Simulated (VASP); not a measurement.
# Ti4AlC3 (P6_3/mmc) in VASP: single point with r2SCAN

Aim: the single point of Ti4AlC3 with r2SCAN.

Everything below comes from runs of VASP 6.6.1. Logs are shortened: lines on timing, memory, paths and dates and some standing lists are left out, and cuts for length are marked.

## 1. The cell of the first run

Symmetry: P6_3/mmc, No. 194, hexagonal system. The conventional cell has a = 3.073 Å, b = 3.073 Å, c = 23.558 Å, α = 90.00°, β = 90.00°, γ = 120.00°. Within 2.8 Å of Ti (site symmetry 3m) lie 6 C at 2.14 to 2.23 Å. Within 2.7 Å of Ti (site symmetry 3m) lie 3 C at 2.07 Å. Al (site symmetry -6m2) has 6 Ti at 2.89 Å and 6 Al at 3.07 Å and 6 C at 3.78 Å within 3.8 Å. C (site symmetry -3m) has 6 Ti at 2.14 Å within 2.8 Å. Within 2.7 Å of C (site symmetry 3m) lie 6 Ti at 2.07 to 2.23 Å.

## 2. Single point, r2SCAN

POSCAR

```
Ti4AlC3
1.0
    3.0734513352      0.0000000000      0.0000000000
   -1.5367256676      2.6616869336      0.0000000000
    0.0000000000      0.0000000000     23.5575185967
Ti Al C
8 2 6
Direct
    0.3333333333      0.6666666667      0.0509400091
    0.6666666667      0.3333333333      0.9490599909
    0.6666666667      0.3333333333      0.5509400091
    0.3333333333      0.6666666667      0.4490599909
    0.0000000000      0.0000000000      0.1530830134
    0.0000000000      0.0000000000      0.8469169866
    0.0000000000      0.0000000000      0.6530830134
    0.0000000000      0.0000000000      0.3469169866
    0.3333333333      0.6666666667      0.2500000000
    0.6666666667      0.3333333333      0.7500000000
    0.0000000000      0.0000000000      0.0000000000
    0.0000000000      0.0000000000      0.5000000000
    0.6666666667      0.3333333333      0.1081234037
    0.3333333333      0.6666666667      0.8918765963
    0.3333333333      0.6666666667      0.6081234037
    0.6666666667      0.3333333333      0.3918765963
```

INCAR.step1

```
SYSTEM = Ti4AlC3
PREC = Accurate
ENCUT = 520
ISMEAR = 0
SIGMA = 0.1
LREAL = Auto
LASPH = .TRUE.
NELM = 80
NBANDS = 77
GGA = PE
ALGO = Normal
EDIFF = 1E-4
LWAVE = .TRUE.
LCHARG = .FALSE.
```

INCAR.step2

```
SYSTEM = Ti4AlC3
PREC = Accurate
ENCUT = 520
EDIFF = 1E-6
ISMEAR = 0
SIGMA = 0.1
LREAL = Auto
LASPH = .TRUE.
NELM = 80
ALGO = Normal
ISIF = 2
LWAVE = .FALSE.
LCHARG = .FALSE.
METAGGA = R2SCAN
LMIXTAU = .TRUE.
NBANDS = 77
ISTART = 1
```

KPOINTS

```
regular mesh
0
G
  15 15 2
  0 0 0
```

Potentials or basis: VASP PAW PBE potentials, release 64 (Ti_sv, Al, C).

Started as:

```console
cat potpaw_PBE.64/Ti_sv/POTCAR potpaw_PBE.64/Al/POTCAR potpaw_PBE.64/C/POTCAR > POTCAR
cp INCAR.step1 INCAR
mpirun -np 1 vasp_std > vasp.out
cp INCAR.step2 INCAR
mpirun -np 1 vasp_std > vasp.out
```

OUTCAR:

```text
SYSTEM = Ti4AlC3
   PREC = Accurate
   ENCUT = 520
   EDIFF = 1E-6
   ISMEAR = 0
   LREAL = Auto
   LASPH = .TRUE.
   NELM = 80
   ISIF = 2
   METAGGA = R2SCAN
   ISTART = 1

 ion  position               nearest neighbor table
   1  0.333  0.667  0.051-  11 2.14  11 2.14  11 2.14  13 2.23  13 2.23  13 2.23
   2  0.667  0.333  0.949-  11 2.14  11 2.14  11 2.14  14 2.23  14 2.23  14 2.23
   3  0.667  0.333  0.551-  12 2.14  12 2.14  12 2.14  15 2.23  15 2.23  15 2.23
   4  0.333  0.667  0.449-  12 2.14  12 2.14  12 2.14  16 2.23  16 2.23  16 2.23
   5  0.000  0.000  0.153-  13 2.07  13 2.07  13 2.07   9 2.89   9 2.89   9 2.89
   6  0.000  0.000  0.847-  14 2.07  14 2.07  14 2.07  10 2.89  10 2.89  10 2.89
[... 8 lines left out ...]
  15  0.333  0.667  0.608-   7 2.07   7 2.07   7 2.07   3 2.23   3 2.23   3 2.23
  16  0.667  0.333  0.392-   8 2.07   8 2.07   8 2.07   4 2.23   4 2.23   4 2.23

  LATTYP: Found a hexagonal cell.
 ALAT       =     3.0734513352
 C/A-ratio  =     7.6648419081

  Lattice vectors:

 A1 = (   3.0734513352,   0.0000000000,   0.0000000000)
 A2 = (  -1.5367256676,   2.6616869336,   0.0000000000)
 A3 = (   0.0000000000,   0.0000000000,  23.5575185967)

Analysis of symmetry for initial positions (statically):
=====================================================================
 Subroutine PRICEL returns:
 Original cell was already a primitive cell.

 Routine SETGRP: Setting up the symmetry group for a
 hexagonal supercell.

 Subroutine GETGRP returns: Found 24 space group operations
 (whereof 12 operations were pure point group operations)
 out of a pool of 24 trial point group operations.

The static configuration has the point symmetry D_3d.
 The point group associated with its full space group is D_6h.

Analysis of symmetry for dynamics (positions and initial velocities):
=====================================================================
 Subroutine PRICEL returns:
 Original cell was already a primitive cell.

 Routine SETGRP: Setting up the symmetry group for a
 hexagonal supercell.

 Subroutine GETGRP returns: Found 24 space group operations
 (whereof 12 operations were pure point group operations)
 out of a pool of 24 trial point group operations.

The dynamic configuration has the point symmetry D_3d.
 The point group associated with its full space group is D_6h.

 Subroutine INISYM returns: Found 24 space group operations
 (whereof 12 operations are pure point group operations),
 and found     1 'primitive' translations

----------------------------------------------------------------------------------------

                                     Primitive cell

  volume of cell :     192.7138

  direct lattice vectors                    reciprocal lattice vectors
     3.073451335  0.000000000  0.000000000     0.325367117  0.187850793  0.000000000
    -1.536725668  2.661686934  0.000000000     0.000000000  0.375701585  0.000000000
     0.000000000  0.000000000 23.557518597     0.000000000  0.000000000  0.042449293

  length of vectors
     3.073451335  3.073451335 23.557518597     0.375701585  0.375701585  0.042449293

  position of ions in fractional coordinates (direct lattice)
     0.333333333  0.666666667  0.050940009
     0.666666667  0.333333333  0.949059991
     0.666666667  0.333333333  0.550940009
     0.333333333  0.666666667  0.449059991
     0.000000000  0.000000000  0.153083013
     0.000000000  0.000000000  0.846916987
[... 8 lines left out ...]
     0.333333333  0.666666667  0.608123404
     0.666666667  0.333333333  0.391876596

  ion indices of the primitive-cell ions
   primitive index   ion index
                 1           1
                 2           2
                 3           3
                 4           4
                 5           5
                 6           6
[... 8 lines left out ...]
                15          15
                16          16

----------------------------------------------------------------------------------------

 KPOINTS: regular mesh

Automatic generation of k-mesh.
 Grid dimensions read from file:
 generate k-points for:   15   15    2

 Generating k-lattice:

  Cartesian coordinates                     Fractional coordinates (reciprocal lattice)
     0.021691141  0.012523386  0.000000000     0.066666667  0.000000000  0.000000000
     0.000000000  0.025046772  0.000000000     0.000000000  0.066666667  0.000000000
     0.000000000  0.000000000  0.021224646     0.000000000  0.000000000  0.500000000

  Length of vectors
     0.025046772  0.025046772  0.021224646

  Shift w.r.t. Gamma in fractional coordinates (k-lattice)
     0.000000000  0.000000000  0.000000000

 Subroutine IBZKPT returns following result:
 ===========================================

 Found     54 irreducible k-points:

 Following reciprocal coordinates:
            Coordinates               Weight
  0.000000  0.000000  0.000000      1.000000
  0.066667 -0.000000  0.000000      6.000000
  0.133333 -0.000000  0.000000      6.000000
  0.200000  0.000000  0.000000      6.000000
  0.266667 -0.000000  0.000000      6.000000
  0.333333 -0.000000  0.000000      6.000000
[... 16 lines left out ...]
  0.333333  0.200000  0.000000     12.000000
  0.400000  0.200000  0.000000      6.000000
 [... further k-points ...]
   k-points           NKPTS =     54   k-points in BZ     NKDIM =     54   number of bands    NBANDS=     77
   number of dos      NEDOS =    301   number of ions     NIONS =     16
   total plane-waves  NPLWV = 103680
   dimension x,y,z NGX =    24 NGY =   24 NGZ =  180
   dimension x,y,z NGXF=    48 NGYF=   48 NGZF=  360
   ions per type =               8   2   6
   NGX,Y,Z   is equivalent  to a cutoff of  12.98, 12.98, 12.70 a.u.
   NGXF,Y,Z  is equivalent  to a cutoff of  25.96, 25.96, 25.41 a.u.
 SYSTEM =  Ti4AlC3
   PREC   = accura    normal or accurate (medium, high low for compatibility)
   ISTART =      1    job   : 0-new  1-cont  2-samecut
   ICHARG =      0    charge: 1-file 2-atom 10-const
   ISPIN  =      1    spin polarized calculation?
   LNONCOLLINEAR =      F non collinear calculations
   LSORBIT =      F    spin-orbit coupling
   LASPH  =      T    aspherical Exc in radial PAW
   ENCUT  =  520.0 eV  38.22 Ry    6.18 a.u.   5.71  5.71 43.80*2*pi/ulx,y,z
   NELM   =     80;   NELMIN=  2; NELMDL=  0     # of ELM steps
   EDIFF  = 0.1E-05   stopping-criterion for ELM
   LREAL  =      T    real-space projection
   EDIFFG = 0.1E-04   stopping-criterion for IOM
   NSW    =      0    number of steps for IOM
   IBRION =     -1    ionic relax: 0-MD 1-quasi-New 2-CG
   NFREE  =      0    steps in history (QN), initial steepest desc. (CG)
   ISIF   =      2    stress and relaxation
   ISYM   =      2    0-nonsym 1-usesym 2-fastsym
   POTIM  = 0.5000    time-step for ionic-motion
   TEBEG  =    0.0;   TEEND  =   0.0 temperature during run
   PSTRESS=    0.0 pullay stress
   NELECT =     126.0000    total number of electrons
   NUPDOWN=      -1.0000    fix difference up-down
   EMIN   =  10.00;   EMAX   =-10.00  energy-range for DOS
   EFERMI =   0.00;   METHOD = LEGACY
   ISMEAR =     0;   SIGMA  =   0.10  broadening in eV -4-tet -1-fermi 0-gaus
   EFERMI_NEDOS =   21; number of points for ismear=-14 and -15
   IALGO  =     38    algorithm
   IMIX   =      4    mixing-type and parameters
     AMIX     =   0.40;   BMIX     =  1.00
     AMIX_MAG =   1.60;   BMIX_MAG =  1.00
  volume/ion in A,a.u.               =      12.04        81.28
  Fermi-wavevector in a.u.,A,eV,Ry     =   1.420891  2.685094 27.469222  2.018931
  Thomas-Fermi vector in A             =   2.541758
   LORBIT       =      0    0 simple, 1 ext, 2 COOP (PROOUT), +10 PAW based schemes
   METAGGA = R2SCAN    functional components
   LHFCALC =     F    Hartree Fock is set to
   AEXX    =    0.0000 exact exchange contribution
   IVDW    =     0    specifies the selected vdW correction
   LEPSILON=     F    determine dielectric tensor
   LRPA    =     F    only Hartree local field effects (RPA)
 non-spin polarized calculation
 Gauss-broadening in eV      SIGMA  =   0.10
  energy-cutoff  :      520.00
  volume of cell :      192.71
 maximum number of plane-waves:      5210
 NGX is ok and might be reduce to    24

 number of electron     125.9999966 magnetization

 Free energy of the ion-electron system (eV)
  ---------------------------------------------------
  ext. energy  EPLUGINS =         0.00000000
  ---------------------------------------------------
  free energy    TOTEN  =      -191.36952938 eV

  energy without entropy =     -191.35454835  energy(sigma->0) =     -191.36203886

 E-fermi :   8.7649     XC(G=0): -12.7871

 val. band max:        8.7572644111   @ k =   0.4000   0.2000   0.0000
 cond. band min:       8.7988557982   @ k =   0.3333   0.2000   0.0000
 fundamental gap:      0.0415913871
 Fermi energy:         8.7649459172

 k-point     1 :       0.0000    0.0000    0.0000
  band No.  band energies     occupation
      1     -50.3421      2.00000
      2     -50.3421      2.00000
      3     -50.2959      2.00000
      4     -50.2959      2.00000
      5     -50.2333      2.00000
      6     -50.2332      2.00000
[... 67 lines left out ...]
     74      10.4296      0.00000
     75      11.0689      0.00000

 k-point     2 :       0.0667   -0.0000    0.0000
  band No.  band energies     occupation
      1     -50.3393      2.00000
      2     -50.3393      2.00000
      3     -50.2939      2.00000
      4     -50.2939      2.00000
      5     -50.2314      2.00000
      6     -50.2314      2.00000
[... 67 lines left out ...]
     74      10.5421      0.00000
     75      11.0332      0.00000

 k-point     3 :       0.1333   -0.0000    0.0000
  band No.  band energies     occupation
      1     -50.3315      2.00000
      2     -50.3315      2.00000
      3     -50.2883      2.00000
      4     -50.2882      2.00000
      5     -50.2261      2.00000
      6     -50.2261      2.00000
[... 1627 lines left out ...]
     74      11.4493      0.00000
     75      11.7007      0.00000

 k-point    24 :       0.4000    0.2000    0.0000
  band No.  band energies     occupation
      1     -50.2643      2.00000
      2     -50.2643      2.00000
      3     -50.2538      2.00000
      4     -50.2538      2.00000
      5     -50.1872      2.00000
      6     -50.1872      2.00000
[... 67 lines left out ...]
     74      11.5686      0.00000
     75      11.6263      0.00000

 [... further k-points ...]

 [bands above 75 left out]

------------------------ aborting loop because EDIFF is reached ----------------------------------------

  FORCE on cell =-STRESS in cart. coord.  units (eV):
  Direction    XX          YY          ZZ          XY          YZ          ZX
  --------------------------------------------------------------------------------------
  -------------------------------------------------------------------------------------
  Total        0.7503288      0.7503288      0.6763717      0.0000000      0.0000000     -0.0000000
  in kB        6.2380572      6.2380572      5.6231955      0.0000000      0.0000000     -0.0000000
  external PRESSURE =       6.0331033 kB  Pullay stress =       0.0000000 kB

 VOLUME and BASIS-vectors are now :
 -----------------------------------------------------------------------------
  energy-cutoff  :      520.00
  volume of cell :      192.71
      direct lattice vectors                 reciprocal lattice vectors
     3.073451335  0.000000000  0.000000000     0.325367117  0.187850793  0.000000000
    -1.536725668  2.661686934  0.000000000     0.000000000  0.375701585  0.000000000
     0.000000000  0.000000000 23.557518597     0.000000000  0.000000000  0.042449293

 POSITION                                       TOTAL-FORCE (eV/Angst)
 -----------------------------------------------------------------------------------
     -0.00000      1.77446      1.20002         0.000000      0.000000      0.011544
      1.53673      0.88723     22.35750         0.000000     -0.000000     -0.011544
      1.53673      0.88723     12.97878         0.000000      0.000000      0.011544
     -0.00000      1.77446     10.57874        -0.000000     -0.000000     -0.011544
      0.00000      0.00000      3.60626         0.000000     -0.000000      0.073710
      0.00000      0.00000     19.95126        -0.000000      0.000000     -0.073710
[... 8 lines left out ...]
     -0.00000      1.77446     14.32588         0.000000     -0.000000     -0.028790
      1.53673      0.88723      9.23164         0.000000      0.000000      0.028790
 -----------------------------------------------------------------------------------
    total drift:                                0.000000     -0.000000      0.000000

  FREE ENERGIE OF THE ION-ELECTRON SYSTEM (eV)
  ---------------------------------------------------
  free  energy   TOTEN  =      -191.3695293789 eV

  energy  without entropy=     -191.3545483505  energy(sigma->0) =     -191.36203886
```

It took 2.9 h on 1 thread of Oxide Virtual Turin-like, shared host; peak memory 0.62 GiB.

Results:

```yaml
Free_energy: -191.3695 eV
Pressure: 0.6 GPa
Largest_force: 0.074 eV/Å
Band_gap_on_the_k_mesh: zero (bands 63 and 64 overlap by 1.92 eV)
```

Forces on the atoms (eV/Å):
```
Ti   0.000  0.000  0.012
Ti   0.000  0.000 -0.012
Ti   0.000  0.000  0.012
Ti   0.000  0.000 -0.012
Ti   0.000  0.000  0.074
Ti   0.000  0.000 -0.074
Ti   0.000  0.000  0.074
Ti   0.000  0.000 -0.074
Al   0.000  0.000  0.000
Al   0.000  0.000  0.000
C    0.000  0.000  0.000
C    0.000  0.000  0.000
C    0.000  0.000 -0.029
C    0.000  0.000  0.029
C    0.000  0.000 -0.029
C    0.000  0.000  0.029
```

Caveat: the PAW data sets were made with another functional, which shifts forces and pressure a little.

The gap in the log of VASP goes by the Fermi energy; the results here count the filled bands.